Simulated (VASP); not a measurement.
# Cr (Im-3m) in VASP: a series of runs

Cr is run at these levels: RPBE; tasks: single point.

Program: VASP 6.6.1. These are calculated values, not measurements. Logs are shortened: lines on timing, memory, paths and dates and some standing lists are left out, and cuts for length are marked.

### Step 1. The cell of the first run

Symmetry: Im-3m, No. 229, cubic system. The conventional cell has a = 2.979 Å, b = 2.979 Å, c = 2.979 Å, α = 90.00°, β = 90.00°, γ = 90.00°. Within 3.4 Å of Cr (site symmetry m-3m) lie 14 Cr at 2.58 to 2.98 Å.

### Step 2. Single point, RPBE (volume scaled by 1.12)

Contents of INCAR:

```
  PREC = Accurate
  ENCUT = 520
  EDIFF = 1E-6
  ISMEAR = -1
  SIGMA = 0.1
  LREAL = False
  LASPH = True
  NELM = 100
  ALGO = Normal
  ISIF = 2
  LWAVE = False
  LCHARG = True
  GGA = RP
  LELF = True
  LVHAR = True
  NBANDS = 12
```

Contents of KPOINTS:

```
regular mesh
0
Gamma
  25 25 25
```

Contents of POSCAR:

```
Cr
1.0
   -1.4893663933      1.4893663933      1.4893663933
    1.4893663933     -1.4893663933      1.4893663933
    1.4893663933      1.4893663933     -1.4893663933
Cr
1
Direct
    0.0000000000      0.0000000000      0.0000000000
```

Potentials or basis: VASP PAW PBE potentials, release 64 (Cr_pv).

On the command line:

```console
cat potpaw_PBE.64/Cr_pv/POTCAR > POTCAR
mpirun -np 1 vasp_std > vasp.out
```

OUTCAR:

```text
PREC = Accurate
   ENCUT = 520
   EDIFF = 1E-6
   ISMEAR = -1
   LREAL = False
   LASPH = True
   NELM = 100
   ISIF = 2
   GGA = RP

 ion  position               nearest neighbor table
   1  0.000  0.000  0.000-

  LATTYP: Found a body centered cubic cell.
 ALAT       =     2.9787327866

  Lattice vectors:

 A1 = (  -1.4893663933,   1.4893663933,   1.4893663933)
 A2 = (   1.4893663933,  -1.4893663933,   1.4893663933)
 A3 = (   1.4893663933,   1.4893663933,  -1.4893663933)

Analysis of symmetry for initial positions (statically):
=====================================================================
 Subroutine PRICEL returns:
 Original cell was already a primitive cell.

 Routine SETGRP: Setting up the symmetry group for a
 body centered cubic supercell.

 Subroutine GETGRP returns: Found 48 space group operations
[... 9 lines left out ...]

 Routine SETGRP: Setting up the symmetry group for a
 body centered cubic supercell.

 Subroutine GETGRP returns: Found 48 space group operations
[... 11 lines left out ...]
                                     Primitive cell

  volume of cell :      13.2149

  direct lattice vectors                    reciprocal lattice vectors
    -1.489366393  1.489366393  1.489366393     0.000000000  0.335713228  0.335713228
     1.489366393 -1.489366393  1.489366393     0.335713228  0.000000000  0.335713228
     1.489366393  1.489366393 -1.489366393     0.335713228  0.335713228  0.000000000

  length of vectors
     2.579658264  2.579658264  2.579658264     0.474770201  0.474770201  0.474770201

  position of ions in fractional coordinates (direct lattice)
     0.000000000  0.000000000  0.000000000

  ion indices of the primitive-cell ions
   primitive index   ion index
                 1           1

----------------------------------------------------------------------------------------

 KPOINTS: regular mesh

Automatic generation of k-mesh.
 Grid dimensions read from file:
 generate k-points for:   25   25   25

 Generating k-lattice:

  Cartesian coordinates                     Fractional coordinates (reciprocal lattice)
     0.000000000  0.013428529  0.013428529     0.040000000  0.000000000  0.000000000
     0.013428529  0.000000000  0.013428529     0.000000000  0.040000000  0.000000000
     0.013428529  0.013428529  0.000000000     0.000000000  0.000000000  0.040000000

  Length of vectors
     0.018990808  0.018990808  0.018990808

  Shift w.r.t. Gamma in fractional coordinates (k-lattice)
     0.000000000  0.000000000  0.000000000

 Subroutine IBZKPT returns following result:
 ===========================================

 Found    455 irreducible k-points:

 Following reciprocal coordinates:
            Coordinates               Weight
  0.000000  0.000000  0.000000      1.000000
  0.040000  0.000000  0.000000     12.000000
  0.080000  0.000000  0.000000     12.000000
  0.120000  0.000000  0.000000     12.000000
  0.160000  0.000000  0.000000     12.000000
  0.200000  0.000000  0.000000     12.000000
[... 16 lines left out ...]
  0.400000  0.040000  0.000000     48.000000
  0.440000  0.040000  0.000000     48.000000
 [... further k-points ...]
   k-points           NKPTS =    455   k-points in BZ     NKDIM =    455   number of bands    NBANDS=     12
   number of dos      NEDOS =    301   number of ions     NIONS =      1
   total plane-waves  NPLWV =   8000
   dimension x,y,z NGX =    20 NGY =   20 NGZ =   20
   dimension x,y,z NGXF=    40 NGYF=   40 NGZF=   40
   ions per type =               1
   NGX,Y,Z   is equivalent  to a cutoff of  12.89, 12.89, 12.89 a.u.
   NGXF,Y,Z  is equivalent  to a cutoff of  25.78, 25.78, 25.78 a.u.
 SYSTEM =  unknown system
   PREC   = accura    normal or accurate (medium, high low for compatibility)
   ISTART =      0    job   : 0-new  1-cont  2-samecut
   ICHARG =      2    charge: 1-file 2-atom 10-const
   ISPIN  =      1    spin polarized calculation?
   LNONCOLLINEAR =      F non collinear calculations
   LSORBIT =      F    spin-orbit coupling
   LASPH  =      T    aspherical Exc in radial PAW
   ENCUT  =  520.0 eV  38.22 Ry    6.18 a.u.   4.80  4.80  4.80*2*pi/ulx,y,z
   NELM   =    100;   NELMIN=  2; NELMDL= -5     # of ELM steps
   EDIFF  = 0.1E-05   stopping-criterion for ELM
   LREAL  =      F    real-space projection
   EDIFFG = 0.1E-04   stopping-criterion for IOM
   NSW    =      0    number of steps for IOM
   IBRION =     -1    ionic relax: 0-MD 1-quasi-New 2-CG
   NFREE  =      0    steps in history (QN), initial steepest desc. (CG)
   ISIF   =      2    stress and relaxation
   ISYM   =      2    0-nonsym 1-usesym 2-fastsym
   POTIM  = 0.5000    time-step for ionic-motion
   TEBEG  =    0.0;   TEEND  =   0.0 temperature during run
   PSTRESS=    0.0 pullay stress
   NELECT =      12.0000    total number of electrons
   NUPDOWN=      -1.0000    fix difference up-down
   EMIN   =  10.00;   EMAX   =-10.00  energy-range for DOS
   EFERMI =   0.00;   METHOD = LEGACY
   ISMEAR =    -1;   SIGMA  =   0.10  broadening in eV -4-tet -1-fermi 0-gaus
   EFERMI_NEDOS =   21; number of points for ismear=-14 and -15
   IALGO  =     38    algorithm
   IMIX   =      4    mixing-type and parameters
     AMIX     =   0.40;   BMIX     =  1.00
     AMIX_MAG =   1.60;   BMIX_MAG =  1.00
  volume/ion in A,a.u.               =      13.21        89.18
  Fermi-wavevector in a.u.,A,eV,Ry     =   1.585308  2.995798 34.194189  2.513202
  Thomas-Fermi vector in A             =   2.684793
   LORBIT       =      0    0 simple, 1 ext, 2 COOP (PROOUT), +10 PAW based schemes
   GGA     = RP    functional components
   LHFCALC =     F    Hartree Fock is set to
   AEXX    =    0.0000 exact exchange contribution
   IVDW    =     0    specifies the selected vdW correction
   LEPSILON=     F    determine dielectric tensor
   LRPA    =     F    only Hartree local field effects (RPA)
 non-spin polarized calculation
  energy-cutoff  :      520.00
  volume of cell :       13.21
 maximum number of plane-waves:       370
   NGX =  9   NGY =  9   NGZ =  9

 number of electron      12.0000003 magnetization

 Free energy of the ion-electron system (eV)
  ---------------------------------------------------
  ext. energy  EPLUGINS =         0.00000000
  ---------------------------------------------------
  free energy    TOTEN  =        -8.89146098 eV

  energy without entropy =       -8.86276083  energy(sigma->0) =       -8.87711090

 E-fermi :   9.2632     XC(G=0): -12.7918

 val. band max:        9.2603723696   @ k =  -0.1200   0.2000   0.0400
 cond. band min:       9.2651976038   @ k =  -0.2400   0.2800   0.1200
 fundamental gap:      0.0048252342
 Fermi energy:         9.2631926388

 k-point     1 :       0.0000    0.0000    0.0000
  band No.  band energies     occupation
      1     -33.6808      2.00000
      2     -33.6808      2.00000
      3     -33.6808      2.00000
      4       1.9252      2.00000
      5       8.5210      1.99880
      6       8.5210      1.99880
      7       8.5210      1.99880
      8      10.2609      0.00009
      9      10.2609      0.00009
     10      16.3833      0.00000
     11      30.4963      0.00000
     12      30.4963      0.00000

 k-point     2 :       0.0400    0.0000    0.0000
  band No.  band energies     occupation
      1     -33.6904      2.00000
      2     -33.6838      2.00000
      3     -33.6808      2.00000
      4       1.9879      2.00000
      5       8.4987      1.99904
      6       8.5178      1.99884
      7       8.5605      1.99823
      8      10.2358      0.00012
      9      10.2624      0.00009
     10      16.3833      0.00000
     11      30.2850      0.00000
     12      30.4669      0.00000

 k-point     3 :       0.0800    0.0000    0.0000
  band No.  band energies     occupation
      1     -33.7184      2.00000
      2     -33.6927      2.00000
      3     -33.6809      2.00000
      4       2.1738      2.00000
      5       8.4336      1.99950
      6       8.5050      1.99898
      7       8.6778      1.99428
      8      10.1686      0.00023
      9      10.2674      0.00009
     10      16.3831      0.00000
     11      29.6880      0.00000
     12      30.3472      0.00000

 k-point     4 :       0.1200    0.0000    0.0000
  band No.  band energies     occupation
      1     -33.7629      2.00000
      2     -33.7069      2.00000
      3     -33.6810      2.00000
      4       2.4763      2.00000
      5       8.3312      1.99982
      6       8.4735      1.99926
      7       8.8687      1.96202
      8      10.0822      0.00055
      9      10.2767      0.00008
     10      16.3830      0.00000
     11      28.7766      0.00000
     12      30.0669      0.00000

 k-point     5 :       0.1600    0.0000    0.0000
  band No.  band energies     occupation
      1     -33.8210      2.00000
      2     -33.7255      2.00000
      3     -33.6812      2.00000
      4       2.8826      2.00000
      5       8.1997      1.99995
      6       8.4146      1.99959
      7       9.1263      1.59446
      8      10.0069      0.00118
      9      10.2915      0.00007
     10      16.3827      0.00000
     11      27.6187      0.00000
     12      29.5838      0.00000

 k-point     6 :       0.2000    0.0000    0.0000
  band No.  band energies     occupation
      1     -33.8886      2.00000
      2     -33.7472      2.00000
      3     -33.6814      2.00000
      4       3.3724      2.00000
      5       8.0489      1.99999
      6       8.3319      1.99982
      7       9.4404      0.29058
      8       9.9679      0.00174
      9      10.3127      0.00006
     10      16.3823      0.00000
     11      26.2832      0.00000
     12      28.9395      0.00000

 k-point     7 :       0.2400    0.0000    0.0000
  band No.  band energies     occupation
      1     -33.9615      2.00000
      2     -33.7707      2.00000
      3     -33.6817      2.00000
      4       3.9122      2.00000
      5       7.8895      2.00000
      6       8.2547      1.99992
      7       9.7973      0.00954
      8       9.9736      0.00164
      9      10.3404      0.00004
     10      16.3817      0.00000
     11      24.8415      0.00000
     12      28.2218      0.00000

 k-point     8 :       0.2800    0.0000    0.0000
  band No.  band energies     occupation
      1     -34.0348      2.00000
      2     -33.7945      2.00000
      3     -33.6819      2.00000
      4       4.4494      2.00000
      5       7.7317      2.00000
      6       8.2415      1.99993
      7      10.0160      0.00108
      8      10.1794      0.00021
      9      10.3740      0.00003
     10      16.3809      0.00000
     11      23.3601      0.00000
     12      27.5089      0.00000
[... 166 lines left out ...]
 k-point    20 :       0.2800    0.0400    0.0000
  band No.  band energies     occupation
      1     -34.0712      2.00000
      2     -33.8068      2.00000
      3     -33.6858      2.00000
      4       4.7337      2.00000
      5       7.6585      2.00000
      6       8.2347      1.99993
      7      10.0219      0.00101
      8      10.4069      0.00002
      9      10.4398      0.00002
     10      16.3802      0.00000
     11      22.6435      0.00000
     12      27.0018      0.00000

 k-point    21 :       0.3200    0.0400    0.0000
  band No.  band energies     occupation
      1     -34.1355      2.00000
      2     -33.8289      2.00000
      3     -33.6860      2.00000
      4       5.1276      2.00000
      5       7.5217      2.00000
      6       8.4396      1.99947
      7      10.0950      0.00049
      8      10.4563      0.00001
      9      10.8178      0.00000
     10      16.3784      0.00000
     11      21.2137      0.00000
     12      26.4138      0.00000

 k-point    22 :       0.3600    0.0400    0.0000
  band No.  band energies     occupation
      1     -34.1900      2.00000
      2     -33.8476      2.00000
      3     -33.6863      2.00000
      4       5.3641      2.00000
      5       7.4079      2.00000
      6       8.8245      1.97544
      7      10.1661      0.00024
      8      10.5027      0.00001
      9      11.1734      0.00000
     10      16.3753      0.00000
     11      19.8976      0.00000
     12      25.9285      0.00000

 k-point    23 :       0.4000    0.0400    0.0000
  band No.  band energies     occupation
      1     -34.2312      2.00000
      2     -33.8619      2.00000
      3     -33.6865      2.00000
      4       5.4710      2.00000
      5       7.3226      2.00000
      6       9.2946      0.84419
      7      10.2162      0.00015
      8      10.5613      0.00000
      9      11.4708      0.00000
     10      16.3697      0.00000
     11      18.7848      0.00000
     12      25.5673      0.00000

 k-point    24 :       0.4400    0.0400    0.0000
  band No.  band energies     occupation
      1     -34.2570      2.00000
      2     -33.8709      2.00000
      3     -33.6866      2.00000
      4       5.5071      2.00000
      5       7.2698      2.00000
      6       9.6836      0.02942
      7      10.2301      0.00013
      8      10.6321      0.00000
      9      11.6786      0.00000
     10      16.3608      0.00000
     11      18.0077      0.00000
     12      25.3447      0.00000

 [... further k-points ...]
[... 5 lines left out ...]
  --------------------------------------------------------------------------------------
  -------------------------------------------------------------------------------------
  Total       -1.7961656     -1.7961656     -1.7961656      0.0000000     -0.0000000     -0.0000000
  in kB     -217.7671184   -217.7671184   -217.7671184      0.0000000     -0.0000000     -0.0000000
  external PRESSURE =    -217.7671184 kB  Pullay stress =       0.0000000 kB

 VOLUME and BASIS-vectors are now :
 -----------------------------------------------------------------------------
  energy-cutoff  :      520.00
  volume of cell :       13.21
      direct lattice vectors                 reciprocal lattice vectors
    -1.489366393  1.489366393  1.489366393     0.000000000  0.335713228  0.335713228
     1.489366393 -1.489366393  1.489366393     0.335713228  0.000000000  0.335713228
     1.489366393  1.489366393 -1.489366393     0.335713228  0.335713228  0.000000000

 POSITION                                       TOTAL-FORCE (eV/Angst)
 -----------------------------------------------------------------------------------
      0.00000      0.00000      0.00000        -0.000000      0.000000     -0.000000
 -----------------------------------------------------------------------------------
    total drift:                                0.000000     -0.000000      0.000000

  FREE ENERGIE OF THE ION-ELECTRON SYSTEM (eV)
  ---------------------------------------------------
  free  energy   TOTEN  =        -8.8914609785 eV

  energy  without entropy=       -8.8627608290  energy(sigma->0) =       -8.87711090
```

It took 37 s on 1 thread of Intel Xeon 6975P-C (Granite Rapids), shared host; peak memory 0.18 GiB.

Results:

* Free energy: -8.8915 eV
* Pressure: -21.8 GPa
* Band gap on the k mesh: zero (band 6 reaches 11.25 eV, above the bottom of band 7 at 8.52 eV)

Caveat: the PAW data sets were made with another functional, which shifts forces and pressure a little; the run has no spin polarisation.

[end of part 1 of 2]
